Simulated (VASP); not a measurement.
# PdPt3Se8 (P-3m1) in VASP: single point with PBE

Aim: the single point of PdPt3Se8 with PBE.

Everything below comes from runs of VASP 6.6.1. Logs are shortened: lines on timing, memory, paths and dates and some standing lists are left out, and cuts for length are marked.

## Step 1: The cell of the first run

Symmetry: P-3m1, No. 164, trigonal system. The conventional cell has a = 3.752 Å, b = 3.752 Å, c = 25.001 Å, α = 90.00°, β = 90.00°, γ = 120.00°. Within 3.3 Å of Pd (site symmetry -3m) lie 6 Se at 2.53 Å. Pt (site symmetry 3m) has 6 Se at 2.53 Å within 3.3 Å. Within 3.3 Å of Pt (site symmetry -3m) lie 6 Se at 2.53 Å. Within 3.4 Å of Se (site symmetry 3m) lie 3 Pd at 2.53 Å and 3 Se at 3.39 Å. Within 3.4 Å of Se (site symmetry 3m) lie 3 Pt at 2.53 Å and 3 Se at 3.39 Å. Se (site symmetry 3m) has 3 Pt at 2.53 Å and 3 Se at 3.39 Å within 3.4 Å. Se (site symmetry 3m) has 3 Pt at 2.53 Å and 3 Se at 3.39 Å within 3.4 Å.

## Step 2: Single point, PBE

Contents of INCAR:

```
ALGO = Normal
EDIFF = 1E-7
ENCUT = 520
GGA = PE
ISIF = 2
ISMEAR = 0
LASPH = True
LCHARG = False
LREAL = False
LWAVE = False
NBANDS = 56
NELM = 60
PREC = Accurate
SIGMA = 0.02
```

Contents of KPOINTS:

```
k-points
0
Gamma
  12 12 2
```

Contents of POSCAR:

```
PdPt3Se8
1.0
    3.7515632057      0.0000000000      0.0000000000
   -1.8757816029      3.2489490401      0.0000000000
    0.0000000000      0.0000000000     25.0014484751
Pd Pt Se
1 3 8
Direct
    0.0000000000      0.0000000000      0.0000000000
    0.0000000000      0.0000000000      0.2446150282
    0.0000000000      0.0000000000      0.5000000000
    0.0000000000      0.0000000000      0.7553849718
    0.3333333333      0.6666666667      0.0520913059
    0.3333333333      0.6666666667      0.2969266583
    0.3333333333      0.6666666667      0.5522661643
    0.3333333333      0.6666666667      0.8076303621
    0.6666666667      0.3333333333      0.1923696379
    0.6666666667      0.3333333333      0.4477338357
    0.6666666667      0.3333333333      0.7030733417
    0.6666666667      0.3333333333      0.9479086941
```

Potentials or basis: VASP PAW PBE potentials, release 64 (Pd, Pt, Se).

Run with:

```sh
$ cat potpaw_PBE.64/Pd/POTCAR potpaw_PBE.64/Pt/POTCAR potpaw_PBE.64/Se/POTCAR > POTCAR
$ mpirun -np 1 vasp_std > vasp.out
```

OUTCAR:

```text
EDIFF = 1E-7
   ENCUT = 520
   GGA = PE
   ISIF = 2
   ISMEAR = 0
   LASPH = True
   LREAL = False
   NELM = 60
   PREC = Accurate

 ion  position               nearest neighbor table
   1  0.000  0.000  0.000-   5 2.53  12 2.53  12 2.53   5 2.53  12 2.53   5 2.53
   2  0.000  0.000  0.245-   9 2.53   9 2.53   9 2.53   6 2.53   6 2.53   6 2.53
   3  0.000  0.000  0.500-   7 2.53  10 2.53  10 2.53   7 2.53  10 2.53   7 2.53
   4  0.000  0.000  0.755-   8 2.53   8 2.53   8 2.53  11 2.53  11 2.53  11 2.53
   5  0.333  0.667  0.052-   1 2.53   1 2.53   1 2.53
   6  0.333  0.667  0.297-   2 2.53   2 2.53   2 2.53
   7  0.333  0.667  0.552-   3 2.53   3 2.53   3 2.53
   8  0.333  0.667  0.808-   4 2.53   4 2.53   4 2.53
   9  0.667  0.333  0.192-   2 2.53   2 2.53   2 2.53
  10  0.667  0.333  0.448-   3 2.53   3 2.53   3 2.53
  11  0.667  0.333  0.703-   4 2.53   4 2.53   4 2.53
  12  0.667  0.333  0.948-   1 2.53   1 2.53   1 2.53

  LATTYP: Found a hexagonal cell.
 ALAT       =     3.7515632057
 C/A-ratio  =     6.6642748914

  Lattice vectors:

 A1 = (   3.7515632057,   0.0000000000,   0.0000000000)
 A2 = (  -1.8757816029,   3.2489490401,   0.0000000000)
 A3 = (   0.0000000000,   0.0000000000,  25.0014484751)

Analysis of symmetry for initial positions (statically):
=====================================================================
 Subroutine PRICEL returns:
 Original cell was already a primitive cell.

 Routine SETGRP: Setting up the symmetry group for a
 hexagonal supercell.

 Subroutine GETGRP returns: Found 12 space group operations
 (whereof 12 operations were pure point group operations)
 out of a pool of 24 trial point group operations.

The static configuration has the point symmetry D_3d.

Analysis of symmetry for dynamics (positions and initial velocities):
=====================================================================
 Subroutine PRICEL returns:
 Original cell was already a primitive cell.

 Routine SETGRP: Setting up the symmetry group for a
 hexagonal supercell.

 Subroutine GETGRP returns: Found 12 space group operations
 (whereof 12 operations were pure point group operations)
 out of a pool of 24 trial point group operations.

The dynamic configuration has the point symmetry D_3d.

 Subroutine INISYM returns: Found 12 space group operations
 (whereof 12 operations are pure point group operations),
 and found     1 'primitive' translations

----------------------------------------------------------------------------------------

                                     Primitive cell

  volume of cell :     304.7336

  direct lattice vectors                    reciprocal lattice vectors
     3.751563206  0.000000000  0.000000000     0.266555552  0.153895920  0.000000000
    -1.875781603  3.248949040  0.000000000     0.000000000  0.307791839  0.000000000
     0.000000000  0.000000000 25.001448475     0.000000000  0.000000000  0.039997683

  length of vectors
     3.751563206  3.751563206 25.001448475     0.307791839  0.307791839  0.039997683

  position of ions in fractional coordinates (direct lattice)
     0.000000000  0.000000000  0.000000000
     0.000000000  0.000000000  0.244615028
     0.000000000  0.000000000  0.500000000
     0.000000000  0.000000000  0.755384972
     0.333333333  0.666666667  0.052091306
     0.333333333  0.666666667  0.296926658
     0.333333333  0.666666667  0.552266164
     0.333333333  0.666666667  0.807630362
     0.666666667  0.333333333  0.192369638
     0.666666667  0.333333333  0.447733836
     0.666666667  0.333333333  0.703073342
     0.666666667  0.333333333  0.947908694

  ion indices of the primitive-cell ions
   primitive index   ion index
                 1           1
                 2           2
                 3           3
                 4           4
                 5           5
                 6           6
                 7           7
                 8           8
                 9           9
                10          10
                11          11
                12          12

----------------------------------------------------------------------------------------

 KPOINTS: k-points

Automatic generation of k-mesh.
 Grid dimensions read from file:
 generate k-points for:   12   12    2

 Generating k-lattice:

  Cartesian coordinates                     Fractional coordinates (reciprocal lattice)
     0.022212963  0.012824660  0.000000000     0.083333333  0.000000000  0.000000000
     0.000000000  0.025649320  0.000000000     0.000000000  0.083333333  0.000000000
     0.000000000  0.000000000  0.019998841     0.000000000  0.000000000  0.500000000

  Length of vectors
     0.025649320  0.025649320  0.019998841

  Shift w.r.t. Gamma in fractional coordinates (k-lattice)
     0.000000000  0.000000000  0.000000000

 Subroutine IBZKPT returns following result:
 ===========================================

 Found     38 irreducible k-points:

 Following reciprocal coordinates:
            Coordinates               Weight
  0.000000  0.000000  0.000000      1.000000
  0.083333  0.000000  0.000000      6.000000
  0.166667  0.000000  0.000000      6.000000
  0.250000  0.000000  0.000000      6.000000
  0.333333  0.000000  0.000000      6.000000
  0.416667  0.000000  0.000000      6.000000
[... 16 lines left out ...]
  0.250000  0.000000  0.500000      6.000000
  0.333333  0.000000  0.500000      6.000000
 [... further k-points ...]
   k-points           NKPTS =     38   k-points in BZ     NKDIM =     38   number of bands    NBANDS=     56
   number of dos      NEDOS =    301   number of ions     NIONS =     12
   total plane-waves  NPLWV = 150528
   dimension x,y,z NGX =    28 NGY =   28 NGZ =  192
   dimension x,y,z NGXF=    56 NGYF=   56 NGZF=  384
   ions per type =               1   3   8
   NGX,Y,Z   is equivalent  to a cutoff of  12.41, 12.41, 12.77 a.u.
   NGXF,Y,Z  is equivalent  to a cutoff of  24.82, 24.82, 25.53 a.u.
 SYSTEM =  unknown system
   PREC   = accura    normal or accurate (medium, high low for compatibility)
   ISTART =      0    job   : 0-new  1-cont  2-samecut
   ICHARG =      2    charge: 1-file 2-atom 10-const
   ISPIN  =      1    spin polarized calculation?
   LNONCOLLINEAR =      F non collinear calculations
   LSORBIT =      F    spin-orbit coupling
   LASPH  =      T    aspherical Exc in radial PAW
   ENCUT  =  520.0 eV  38.22 Ry    6.18 a.u.   6.98  6.98 46.49*2*pi/ulx,y,z
   NELM   =     60;   NELMIN=  2; NELMDL= -5     # of ELM steps
   EDIFF  = 0.1E-06   stopping-criterion for ELM
   LREAL  =      F    real-space projection
   EDIFFG = 0.1E-05   stopping-criterion for IOM
   NSW    =      0    number of steps for IOM
   IBRION =     -1    ionic relax: 0-MD 1-quasi-New 2-CG
   NFREE  =      0    steps in history (QN), initial steepest desc. (CG)
   ISIF   =      2    stress and relaxation
   ISYM   =      2    0-nonsym 1-usesym 2-fastsym
   POTIM  = 0.5000    time-step for ionic-motion
   TEBEG  =    0.0;   TEEND  =   0.0 temperature during run
   PSTRESS=    0.0 pullay stress
   NELECT =      88.0000    total number of electrons
   NUPDOWN=      -1.0000    fix difference up-down
   EMIN   =  10.00;   EMAX   =-10.00  energy-range for DOS
   EFERMI =   0.00;   METHOD = LEGACY
   ISMEAR =     0;   SIGMA  =   0.02  broadening in eV -4-tet -1-fermi 0-gaus
   EFERMI_NEDOS =   21; number of points for ismear=-14 and -15
   IALGO  =     38    algorithm
   IMIX   =      4    mixing-type and parameters
     AMIX     =   0.40;   BMIX     =  1.00
     AMIX_MAG =   1.60;   BMIX_MAG =  1.00
  volume/ion in A,a.u.               =      25.39       171.37
  Fermi-wavevector in a.u.,A,eV,Ry     =   1.082087  2.044848 15.931236  1.170913
  Thomas-Fermi vector in A             =   2.218120
   LORBIT       =      0    0 simple, 1 ext, 2 COOP (PROOUT), +10 PAW based schemes
   GGA     = PE    functional components
   LHFCALC =     F    Hartree Fock is set to
   AEXX    =    0.0000 exact exchange contribution
   IVDW    =     0    specifies the selected vdW correction
   LEPSILON=     F    determine dielectric tensor
   LRPA    =     F    only Hartree local field effects (RPA)
 non-spin polarized calculation
 Gauss-broadening in eV      SIGMA  =   0.02
  energy-cutoff  :      520.00
  volume of cell :      304.73
 maximum number of plane-waves:      8252
 NGX is ok and might be reduce to    28
   NGX = 13   NGY = 13   NGZ = 93

 number of electron      87.9999995 magnetization

 Free energy of the ion-electron system (eV)
  ---------------------------------------------------
  ext. energy  EPLUGINS =         0.00000000
  ---------------------------------------------------
  free energy    TOTEN  =       -55.90030511 eV

  energy without entropy =      -55.90030511  energy(sigma->0) =      -55.90030511

 E-fermi :   3.6711     XC(G=0):  -9.2234

 val. band max:        3.5513115993   @ k =   0.0833   0.0833   0.0000
 cond. band min:       3.9625186202   @ k =   0.2500   0.0000   0.0000
 fundamental gap:      0.4112070209
 Fermi energy:         3.6711243788

 k-point     1 :       0.0000    0.0000    0.0000
  band No.  band energies     occupation
      1     -10.8878      2.00000
      2     -10.8694      2.00000
      3     -10.8493      2.00000
      4     -10.3772      2.00000
      5      -9.1527      2.00000
      6      -9.1014      2.00000
[... 48 lines left out ...]
     55       8.4410      0.00000
     56       8.5026      0.00000

 k-point     2 :       0.0833    0.0000    0.0000
  band No.  band energies     occupation
      1     -10.8157      2.00000
      2     -10.7975      2.00000
      3     -10.7774      2.00000
      4     -10.3150      2.00000
      5      -9.1557      2.00000
      6      -9.1072      2.00000
[... 48 lines left out ...]
     55       8.8246      0.00000
     56       8.9976      0.00000

 k-point     3 :       0.1667    0.0000    0.0000
  band No.  band energies     occupation
      1     -10.6086      2.00000
      2     -10.5909      2.00000
      3     -10.5713      2.00000
      4     -10.1367      2.00000
      5      -9.1657      2.00000
      6      -9.1246      2.00000
[... 1172 lines left out ...]
 k-point    23 :       0.2500    0.0000    0.5000
  band No.  band energies     occupation
      1     -10.2953      2.00000
      2     -10.2809      2.00000
      3     -10.2601      2.00000
      4      -9.8691      2.00000
      5      -9.1794      2.00000
      6      -9.1612      2.00000
[... 48 lines left out ...]
     55       8.7042      0.00000
     56       9.3830      0.00000

 k-point    24 :       0.3333    0.0000    0.5000
  band No.  band energies     occupation
      1      -9.9340      2.00000
      2      -9.9212      2.00000
      3      -9.9036      2.00000
      4      -9.5598      2.00000
      5      -9.2097      2.00000
      6      -9.1919      2.00000
[... 48 lines left out ...]
     55       8.1730      0.00000
     56       8.9334      0.00000

 [... further k-points ...]

------------------------ aborting loop because EDIFF is reached ----------------------------------------

  FORCE on cell =-STRESS in cart. coord.  units (eV):
  Direction    XX          YY          ZZ          XY          YZ          ZX
  --------------------------------------------------------------------------------------
  -------------------------------------------------------------------------------------
  Total       -0.0819870     -0.0819870      0.0014083      0.0000000      0.0000000     -0.0000000
  in kB       -0.4310576     -0.4310576      0.0074042      0.0000000      0.0000000     -0.0000000
  external PRESSURE =      -0.2849036 kB  Pullay stress =       0.0000000 kB

 VOLUME and BASIS-vectors are now :
 -----------------------------------------------------------------------------
  energy-cutoff  :      520.00
  volume of cell :      304.73
      direct lattice vectors                 reciprocal lattice vectors
     3.751563206  0.000000000  0.000000000     0.266555552  0.153895920  0.000000000
    -1.875781603  3.248949040  0.000000000     0.000000000  0.307791839  0.000000000
     0.000000000  0.000000000 25.001448475     0.000000000  0.000000000  0.039997683

 POSITION                                       TOTAL-FORCE (eV/Angst)
 -----------------------------------------------------------------------------------
      0.00000      0.00000      0.00000        -0.000000      0.000000      0.000000
      0.00000      0.00000      6.11573        -0.000000      0.000000      0.000990
      0.00000      0.00000     12.50072        -0.000000      0.000000      0.000000
      0.00000      0.00000     18.88572        -0.000000      0.000000     -0.000990
     -0.00000      2.16597      1.30236         0.000000     -0.000000     -0.000116
     -0.00000      2.16597      7.42360         0.000000      0.000000     -0.003731
     -0.00000      2.16597     13.80745         0.000000      0.000000     -0.003270
     -0.00000      2.16597     20.19193        -0.000000     -0.000000     -0.002750
      1.87578      1.08298      4.80952         0.000000      0.000000      0.002750
      1.87578      1.08298     11.19399        -0.000000     -0.000000      0.003270
      1.87578      1.08298     17.57785         0.000000      0.000000      0.003731
      1.87578      1.08298     23.69909        -0.000000      0.000000      0.000116
 -----------------------------------------------------------------------------------
    total drift:                               -0.000000     -0.000000      0.000000

  FREE ENERGIE OF THE ION-ELECTRON SYSTEM (eV)
  ---------------------------------------------------
  free  energy   TOTEN  =       -55.9003051101 eV

  energy  without entropy=      -55.9003051101  energy(sigma->0) =      -55.90030511
```

Wall time 26 min (1 thread of Intel Xeon 8259CL, shared host); peak memory 0.78 GiB.

What came out:

```
Free energy            : -55.9003 eV
Pressure               : 0.0 GPa
Largest force          : 0.004 eV/Å
Band gap on the k mesh : 0.41 eV (least direct gap 0.68 eV)
```

Forces in eV/Å, atoms in the order of the input:
```
Pd   0.000  0.000  0.000
Pt   0.000  0.000  0.001
Pt   0.000  0.000  0.000
Pt   0.000  0.000 -0.001
Se   0.000  0.000  0.000
Se   0.000  0.000 -0.004
Se   0.000  0.000 -0.003
Se   0.000  0.000 -0.003
Se   0.000  0.000  0.003
Se   0.000  0.000  0.003
Se   0.000  0.000  0.004
Se   0.000  0.000  0.000
```

Levels at points of the mesh, in eV from the valence-band top:
```
           k point  band 42  band 43  band 44  band 45  band 46  band 47
(0.00, 0.00, 0.00)    -0.24    -0.24    -0.19     1.90     1.90     2.39
(0.50, 0.00, 0.00)    -1.83    -1.77    -1.41     1.25     1.69     1.73
(0.00, 0.00, 0.50)    -0.27    -0.24    -0.24     1.90     1.90     2.39
(0.50, 0.00, 0.50)    -2.01    -1.65    -1.44     1.25     1.69     1.72
```

Caveat: spin-orbit coupling is left out, which moves the levels of the heavy elements; this functional lacks dispersion, which binds layers or chains, so the pressure and a relaxed spacing across them are unreliable.
